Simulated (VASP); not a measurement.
CsGeBr3, 5 atoms in the cell. It takes space group R3m (No. 160, trigonal). The conventional cell has a = 7.939 Å, b = 7.939 Å, c = 10.005 Å, α = 90.00°, β = 90.00°, γ = 120.00°. Cs (site symmetry 3m) has 12 Br at 3.97 to 4.09 Å and 8 Ge at 4.76 to 5.24 Å within 5.3 Å. Within 3.4 Å of Ge (site symmetry 3m) lie 6 Br at 2.55 to 3.14 Å. Br (site symmetry m) has 2 Ge at 2.55 to 3.14 Å within 3.4 Å. 

| Quantity | Value |
| --- | --- |
| Program | VASP 6.6.1 |
| Task | single point |
| Functional | PBEsol |
| Potentials or basis | VASP PAW PBE potentials, release 64 (Cs_sv, Ge_d, Br) |
| Cutoff | 500 eV |
| k mesh | 6 × 6 × 6 |
| Occupations | gaussian, width 0.05 eV |
| Spin | no spin polarisation |
| Dipole correction | no |
| Further INCAR settings | ALGO = Normal; EDIFF = 1e-06; NBANDS = 30 |

Potentials or basis: VASP PAW PBE potentials, release 64 (Cs_sv, Ge_d, Br).

Run with:

```sh
$ cat potpaw_PBE.64/Cs_sv/POTCAR potpaw_PBE.64/Ge_d/POTCAR potpaw_PBE.64/Br/POTCAR > POTCAR
$ mpirun -np 1 vasp_std > vasp.out
```

Hardware: 1 thread of Intel(R) Xeon(R) Processor (Emerald Rapids), on a shared host.

Question: How long does it take, and how much memory?

Answer: It took 2.8 min on 1 thread of Intel(R) Xeon(R) Processor (Emerald Rapids), on a shared host, peak memory 0.36 GiB. Counts: scf iterations 13, k points 32.
